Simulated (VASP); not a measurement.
# Al2Ru (Fddd) in VASP: a series of runs

Al2Ru is run at these levels: LDA; tasks: single point.

Program: VASP 6.6.1. These are calculated values, not measurements. Logs are shortened: lines on timing, memory, paths and dates and some standing lists are left out, and cuts for length are marked.

## 1. The cell of the first run

The structure is orthorhombic, space group Fddd (No. 70). The conventional cell has a = 4.887 Å, b = 7.810 Å, c = 8.586 Å, α = 90.00°, β = 90.00°, γ = 90.00°. Within 3.4 Å of Al (site symmetry 2) lie 5 Ru at 2.55 to 2.79 Å and 9 Al at 2.57 to 3.15 Å. Ru (site symmetry 222) has 10 Al at 2.55 to 2.79 Å and 4 Ru at 3.15 Å within 3.4 Å.

## 2. Single point, LDA (13.66 Å³/atom)

Contents of INCAR:

```
  PREC = Accurate
  ENCUT = 520
  EDIFF = 1E-7
  ISMEAR = 0
  SIGMA = 0.03
  LREAL = False
  LASPH = True
  NELM = 80
  ALGO = Normal
  ISIF = 2
  LWAVE = False
  LCHARG = False
  NBANDS = 29
```

Contents of KPOINTS:

```
Automatic mesh
0
Gamma
  10 10 10
```

Contents of POSCAR:

```
Al2Ru
1.0
    0.0000000000      3.9049449946      4.2930005655
    2.4436392532      0.0000000000      4.2930005655
    2.4436392532      3.9049449946      0.0000000000
Al Ru
4 2
Direct
    0.0788992938      0.4211007062      0.0788992938
    0.4211007062      0.0788992938      0.4211007062
    0.1711007062      0.8288992938      0.1711007062
    0.8288992938      0.1711007062      0.8288992938
    0.7500000000      0.7500000000      0.7500000000
    0.5000000000      0.5000000000      0.5000000000
```

Potentials or basis: VASP PAW LDA potentials, release 64 (Al, Ru_pv).

Command:

```bash
$ cat potpaw_LDA.64/Al/POTCAR potpaw_LDA.64/Ru_pv/POTCAR > POTCAR
$ mpirun -np 1 vasp_std > vasp.out
```

OUTCAR:

```text
PREC = Accurate
   ENCUT = 520
   EDIFF = 1E-7
   ISMEAR = 0
   LREAL = False
   LASPH = True
   NELM = 80
   ISIF = 2

 ion  position               nearest neighbor table
   1  0.079  0.421  0.079-   6 2.55   6 2.55   5 2.57   3 2.57   3 2.57   2 2.67   2 2.74   2 2.74
                             5 2.79   5 2.79   4 3.15   4 3.15   4 3.15   4 3.15
   2  0.421  0.079  0.421-   6 2.55   6 2.55   5 2.57   4 2.57   4 2.57   1 2.67   1 2.74   1 2.74
                             5 2.79   5 2.79   3 3.15   3 3.15   3 3.15   3 3.15
   3  0.171  0.829  0.171-   5 2.55   5 2.55   6 2.57   1 2.57   1 2.57   4 2.67   4 2.74   4 2.74
                             6 2.79   6 2.79   2 3.15   2 3.15   2 3.15   2 3.15
   4  0.829  0.171  0.829-   5 2.55   5 2.55   6 2.57   2 2.57   2 2.57   3 2.67   3 2.74   3 2.74
                             6 2.79   6 2.79   1 3.15   1 3.15   1 3.15   1 3.15
   5  0.750  0.750  0.750-   4 2.55   3 2.55   4 2.55   3 2.55   1 2.57   2 2.57   2 2.79   2 2.79
                             1 2.79   1 2.79   6 3.15   6 3.15   6 3.15   6 3.15
   6  0.500  0.500  0.500-   1 2.55   2 2.55   1 2.55   2 2.55   3 2.57   4 2.57   3 2.79   3 2.79
                             4 2.79   4 2.79   5 3.15   5 3.15   5 3.15   5 3.15

  LATTYP: Found a face centered orthorhombic cell.
 ALAT       =     4.8872785064
 B/A-ratio  =     1.5980038745
 C/A-ratio  =     1.7568061897

  Lattice vectors:

 A1 = (   0.0000000000,   3.9049449946,   4.2930005655)
 A2 = (   2.4436392532,   0.0000000000,   4.2930005655)
 A3 = (   2.4436392532,   3.9049449946,   0.0000000000)

Analysis of symmetry for initial positions (statically):
=====================================================================
 Subroutine PRICEL returns:
 Original cell was already a primitive cell.

 Routine SETGRP: Setting up the symmetry group for a
 face centered orthorhombic supercell.

 Subroutine GETGRP returns: Found  8 space group operations
 (whereof  4 operations were pure point group operations)
 out of a pool of  8 trial point group operations.

The static configuration has the point symmetry D_2 .
 The point group associated with its full space group is D_2h.

Analysis of symmetry for dynamics (positions and initial velocities):
=====================================================================
 Subroutine PRICEL returns:
 Original cell was already a primitive cell.

 Routine SETGRP: Setting up the symmetry group for a
 face centered orthorhombic supercell.

 Subroutine GETGRP returns: Found  8 space group operations
 (whereof  4 operations were pure point group operations)
 out of a pool of  8 trial point group operations.

The dynamic configuration has the point symmetry D_2 .
 The point group associated with its full space group is D_2h.

 Subroutine INISYM returns: Found  8 space group operations
 (whereof  4 operations are pure point group operations),
 and found     1 'primitive' translations

----------------------------------------------------------------------------------------

                                     Primitive cell

  volume of cell :      81.9300

  direct lattice vectors                    reciprocal lattice vectors
     0.000000000  3.904944995  4.293000565    -0.204612853  0.128042777  0.116468655
     2.443639253  0.000000000  4.293000565     0.204612853 -0.128042777  0.116468655
     2.443639253  3.904944995  0.000000000     0.204612853  0.128042777 -0.116468655

  length of vectors
     5.803313645  4.939759777  4.606513672     0.268004328  0.268004328  0.268004328

  position of ions in fractional coordinates (direct lattice)
     0.078899294  0.421100706  0.078899294
     0.421100706  0.078899294  0.421100706
     0.171100706  0.828899294  0.171100706
     0.828899294  0.171100706  0.828899294
     0.750000000  0.750000000  0.750000000
     0.500000000  0.500000000  0.500000000

  ion indices of the primitive-cell ions
   primitive index   ion index
                 1           1
                 2           2
                 3           3
                 4           4
                 5           5
                 6           6

----------------------------------------------------------------------------------------

 KPOINTS: Automatic mesh

Automatic generation of k-mesh.
 Grid dimensions read from file:
 generate k-points for:   10   10   10

 Generating k-lattice:

  Cartesian coordinates                     Fractional coordinates (reciprocal lattice)
    -0.020461285  0.012804278  0.011646865     0.100000000 -0.000000000 -0.000000000
     0.020461285 -0.012804278  0.011646865    -0.000000000  0.100000000  0.000000000
     0.020461285  0.012804278 -0.011646865     0.000000000  0.000000000  0.100000000

  Length of vectors
     0.026800433  0.026800433  0.026800433

  Shift w.r.t. Gamma in fractional coordinates (k-lattice)
     0.000000000  0.000000000  0.000000000

 Subroutine IBZKPT returns following result:
 ===========================================

 Found    171 irreducible k-points:

 Following reciprocal coordinates:
            Coordinates               Weight
  0.000000  0.000000  0.000000      1.000000
  0.100000  0.000000 -0.000000      8.000000
  0.200000  0.000000 -0.000000      8.000000
  0.300000 -0.000000  0.000000      8.000000
  0.400000  0.000000  0.000000      8.000000
  0.500000  0.000000  0.000000      4.000000
[... 16 lines left out ...]
  0.300000  0.300000  0.000000      2.000000
  0.400000  0.300000  0.000000      8.000000
 [... further k-points ...]
   k-points           NKPTS =    171   k-points in BZ     NKDIM =    171   number of bands    NBANDS=     29
   number of dos      NEDOS =    301   number of ions     NIONS =      6
   total plane-waves  NPLWV =  69120
   dimension x,y,z NGX =    48 NGY =   40 NGZ =   36
   dimension x,y,z NGXF=    96 NGYF=   80 NGZF=   72
   ions per type =               4   2
   NGX,Y,Z   is equivalent  to a cutoff of  13.75, 13.46, 12.99 a.u.
   NGXF,Y,Z  is equivalent  to a cutoff of  27.50, 26.92, 25.98 a.u.
 SYSTEM =  unknown system
   PREC   = accura    normal or accurate (medium, high low for compatibility)
   ISTART =      0    job   : 0-new  1-cont  2-samecut
   ICHARG =      2    charge: 1-file 2-atom 10-const
   ISPIN  =      1    spin polarized calculation?
   LNONCOLLINEAR =      F non collinear calculations
   LSORBIT =      F    spin-orbit coupling
   LASPH  =      T    aspherical Exc in radial PAW
   ENCUT  =  520.0 eV  38.22 Ry    6.18 a.u.  10.79  9.18  8.57*2*pi/ulx,y,z
   NELM   =     80;   NELMIN=  2; NELMDL= -5     # of ELM steps
   EDIFF  = 0.1E-06   stopping-criterion for ELM
   LREAL  =      F    real-space projection
   EDIFFG = 0.1E-05   stopping-criterion for IOM
   NSW    =      0    number of steps for IOM
   IBRION =     -1    ionic relax: 0-MD 1-quasi-New 2-CG
   NFREE  =      0    steps in history (QN), initial steepest desc. (CG)
   ISIF   =      2    stress and relaxation
   ISYM   =      2    0-nonsym 1-usesym 2-fastsym
   POTIM  = 0.5000    time-step for ionic-motion
   TEBEG  =    0.0;   TEEND  =   0.0 temperature during run
   PSTRESS=    0.0 pullay stress
   NELECT =      40.0000    total number of electrons
   NUPDOWN=      -1.0000    fix difference up-down
   EMIN   =  10.00;   EMAX   =-10.00  energy-range for DOS
   EFERMI =   0.00;   METHOD = LEGACY
   ISMEAR =     0;   SIGMA  =   0.03  broadening in eV -4-tet -1-fermi 0-gaus
   EFERMI_NEDOS =   21; number of points for ismear=-14 and -15
   IALGO  =     38    algorithm
   IMIX   =      4    mixing-type and parameters
     AMIX     =   0.40;   BMIX     =  1.00
     AMIX_MAG =   1.60;   BMIX_MAG =  1.00
  volume/ion in A,a.u.               =      13.66        92.15
  Fermi-wavevector in a.u.,A,eV,Ry     =   1.289082  2.436012 22.609238  1.661732
  Thomas-Fermi vector in A             =   2.420996
   LORBIT       =      0    0 simple, 1 ext, 2 COOP (PROOUT), +10 PAW based schemes
   GGA     = CA    functional components
   LHFCALC =     F    Hartree Fock is set to
   AEXX    =    0.0000 exact exchange contribution
   IVDW    =     0    specifies the selected vdW correction
   LEPSILON=     F    determine dielectric tensor
   LRPA    =     F    only Hartree local field effects (RPA)
 non-spin polarized calculation
 Gauss-broadening in eV      SIGMA  =   0.03
  energy-cutoff  :      520.00
  volume of cell :       81.93
 maximum number of plane-waves:      2230
 NGX is ok and might be reduce to    48

 number of electron      40.0000003 magnetization

 Free energy of the ion-electron system (eV)
  ---------------------------------------------------
  ext. energy  EPLUGINS =         0.00000000
  ---------------------------------------------------
  free energy    TOTEN  =       -42.21826529 eV

  energy without entropy =      -42.21826529  energy(sigma->0) =      -42.21826529

 E-fermi :  10.4878     XC(G=0): -12.1368

 val. band max:       10.3517772158   @ k =   0.0000   0.0000   0.0000
 cond. band min:      10.6893071292   @ k =   0.0000   0.4000   0.4000
 fundamental gap:      0.3375299134
 Fermi energy:        10.4877576338

 k-point     1 :       0.0000    0.0000    0.0000
  band No.  band energies     occupation
      1     -31.9260      2.00000
      2     -31.8462      2.00000
      3     -31.8274      2.00000
      4     -31.8079      2.00000
      5     -31.7912      2.00000
      6     -31.7688      2.00000
[... 21 lines left out ...]
     28      14.3644      0.00000
     29      15.3251      0.00000

 k-point     2 :       0.1000    0.0000   -0.0000
  band No.  band energies     occupation
      1     -31.9250      2.00000
      2     -31.8490      2.00000
      3     -31.8271      2.00000
      4     -31.8067      2.00000
      5     -31.7911      2.00000
      6     -31.7692      2.00000
[... 696 lines left out ...]
 k-point    24 :       0.4000    0.3000    0.0000
  band No.  band energies     occupation
      1     -31.9010      2.00000
      2     -31.8595      2.00000
      3     -31.8392      2.00000
      4     -31.8236      2.00000
      5     -31.7793      2.00000
      6     -31.7682      2.00000
[... 21 lines left out ...]
     28      15.6055      0.00000
     29      16.4941      0.00000

 [... further k-points ...]

------------------------ aborting loop because EDIFF is reached ----------------------------------------

  FORCE on cell =-STRESS in cart. coord.  units (eV):
  Direction    XX          YY          ZZ          XY          YZ          ZX
  --------------------------------------------------------------------------------------
  -------------------------------------------------------------------------------------
  Total       -6.9959682      1.6160798      1.0275486      0.0000000      0.0000000      0.0000000
  in kB     -136.8092475     31.6031533     20.0941658      0.0000000      0.0000000      0.0000000
  external PRESSURE =     -28.3706428 kB  Pullay stress =       0.0000000 kB

 VOLUME and BASIS-vectors are now :
 -----------------------------------------------------------------------------
  energy-cutoff  :      520.00
  volume of cell :       81.93
      direct lattice vectors                 reciprocal lattice vectors
     0.000000000  3.904944995  4.293000565    -0.204612853  0.128042777  0.116468655
     2.443639253  0.000000000  4.293000565     0.204612853 -0.128042777  0.116468655
     2.443639253  3.904944995  0.000000000     0.204612853  0.128042777 -0.116468655

 POSITION                                       TOTAL-FORCE (eV/Angst)
 -----------------------------------------------------------------------------------
      1.22182      0.61619      2.14650         0.000000     -0.278279     -0.000000
      1.22182      3.28875      2.14650         0.000000      0.278279     -0.000000
      2.44364      1.33628      4.29300         0.000000      0.278279      0.000000
      2.44364      6.47361      4.29300         0.000000     -0.278279      0.000000
      3.66546      5.85742      6.43950         0.000000     -0.000000      0.000000
      2.44364      3.90494      4.29300        -0.000000     -0.000000     -0.000000
 -----------------------------------------------------------------------------------
    total drift:                               -0.000000     -0.000000     -0.000000

  FREE ENERGIE OF THE ION-ELECTRON SYSTEM (eV)
  ---------------------------------------------------
  free  energy   TOTEN  =       -42.2182652857 eV

  energy  without entropy=      -42.2182652857  energy(sigma->0) =      -42.21826529
```

Wall time 6.2 min (1 thread of Intel Xeon Platinum 8488C (Sapphire Rapids), shared host); peak memory 0.44 GiB.

Results:

- Free energy: -42.2183 eV
- Pressure: -2.8 GPa
- Largest force: 0.278 eV/Å
- Band gap on the k mesh: 0.34 eV (least direct gap 1.18 eV)

Forces on the atoms (eV/Å):
```
Al   0.000 -0.278  0.000
Al   0.000  0.278  0.000
Al   0.000  0.278  0.000
Al   0.000 -0.278  0.000
Ru   0.000  0.000  0.000
Ru   0.000  0.000  0.000
```

Caveat: the stress differs along the axes, from -14 to 3 GPa. A k mesh can miss the band edges.

## 3. Single point, LDA (13.66 Å³/atom)

Contents of INCAR:

```
SYSTEM = Al2Ru
ALGO = Normal
EDIFF = 1E-6
ENCUT = 520
GGA = CA
ISIF = 2
ISMEAR = 0
LASPH = .True.
LCHARG = .False.
LREAL = .False.
LWAVE = .False.
NBANDS = 29
NELM = 80
PREC = Accurate
SIGMA = 0.03
```

Contents of KPOINTS:

```
k-points
0
Gamma
  10 10 10
  0 0 0
```

Changes to POSCAR since step 2:

```diff
@@ -2,5 +2,5 @@
 1.0
-    0.0000000000      3.9049449946      4.2930005655
-    2.4436392532      0.0000000000      4.2930005655
-    2.4436392532      3.9049449946      0.0000000000
+    0.0000000000      3.8271430184      4.2074669848
+    2.5440025979      0.0000000000      4.2074669848
+    2.5440025979      3.8271430184      0.0000000000
 Al Ru
```

Potentials or basis: VASP PAW LDA potentials, release 64 (Al, Ru_pv).

Command:

```bash
$ cat potpaw_LDA.64/Al/POTCAR potpaw_LDA.64/Ru_pv/POTCAR > POTCAR
$ mpirun -np 1 vasp_std > vasp.out
```

It took 6.3 min on 1 thread of Intel Xeon Platinum 8488C (Sapphire Rapids), shared host; peak memory 0.43 GiB.

Results (log left out):

```
Free energy            : -41.7308 eV
Pressure               : -1.4 GPa
Largest force          : 0.515 eV/Å
Band gap on the k mesh : 0.36 eV (least direct gap 1.10 eV)
```

Forces on the atoms (eV/Å):
```
Al   0.000 -0.515  0.000
Al   0.000  0.515  0.000
Al   0.000  0.515  0.000
Al   0.000 -0.515  0.000
Ru   0.000  0.000  0.000
Ru   0.000  0.000  0.000
```

Stress tensor (GPa, compression positive):
```
-21.86   0.00   0.00
  0.00  10.37   0.00
  0.00   0.00   7.35
```

Levels at points of the mesh, in eV from the valence-band top:
| k point | band 16 | band 17 | band 18 | band 19 | band 20 | band 21 | band 22 | band 23 | band 24 | band 25 |
| --- | --- | --- | --- | --- | --- | --- | --- | --- | --- | --- |
| (0.00, 0.00, 0.00) | -2.23 | -2.22 | -0.89 | -0.24 | -0.10 | 1.24 | 2.56 | 2.62 | 2.63 | 2.74 |
| (0.50, 0.00, 0.00) | -2.37 | -1.91 | -1.59 | -0.82 | -0.45 | 0.65 | 1.18 | 2.03 | 3.38 | 4.22 |
| (0.50, 0.50, 0.00) | -2.24 | -1.44 | -1.44 | -0.95 | -0.95 | 1.92 | 1.92 | 3.28 | 3.28 | 4.05 |
| (0.50, 0.00, 0.50) | -2.74 | -1.85 | -1.85 | -1.06 | -1.06 | 2.27 | 2.27 | 2.46 | 2.46 | 3.53 |
| (0.00, 0.50, 0.50) | -2.71 | -2.04 | -2.04 | -0.85 | -0.85 | 0.41 | 0.41 | 4.74 | 4.74 | 5.23 |

Caveat: the stress differs along the axes, from -22 to 10 GPa. A k mesh can miss the band edges.
